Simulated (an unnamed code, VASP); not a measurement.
NaB2 in VASP and in the unnamed code

```
Na B
1.0
     0.00000    3.13135    3.13135
     3.13135    0.00000    3.13135
     3.13135    3.13135    0.00000
Na B
2 4
Direct
  0.25000 0.25000 0.25000
  0.50000 0.50000 0.50000
  0.89730 0.89730 0.89730
  0.89730 0.89730 0.30811
  0.89730 0.30811 0.89730
  0.30811 0.89730 0.89730
```

Alike in both runs: functional PBE; k mesh 4 × 4 × 4; occupations gaussian, width 0.1 eV; no spin polarisation.

The unnamed code relaxed the structure, and its values are those at the end. VASP's run is a single point on that final structure, the one shown.

```csv
,VASP,unnamed code
version,VASP 6.6.1,unnamed code
potentials or method,"VASP PAW PBE potentials, release 64 (Na_pv, B)","scalar-relativistic, plane waves, PAW"
plane-wave cutoff (eV),520,420
valence electrons in the cell,26,30
```

VASP gave:

* gap on the k mesh at the Fermi level (eV): none
* pressure (GPa): 0.0
* rms of the force components (eV/Å): 0.004

Q: What did the unnamed code give for the same quantities?

A: gap on the k mesh at the Fermi level (eV): none; pressure (GPa): -0.1; rms of the force components (eV/Å): 0.001.

A gap of «none» marks a metal or a gap that the smearing closes. VASP's potentials hold 26 valence electrons a cell and the unnamed code's 30, so a difference there can come from the potentials and not from the codes.

The k mesh is coarse, so the values compare programs but aren't converged.

How long it took:

- unnamed code: 11 s of wall time on 1 thread of an Arm Neoverse V2, started by `dft run input.yaml --threads 1 --pin off --max-ram 2560MiB --backend cpu --events-out ev --progress --plain --runs-dir out`.

Each run was timed once on a shared host, so it is rough. The unnamed code's time covers its whole relaxation, of 8 steps. The unnamed code was a development build. These times show the scale of the cost.
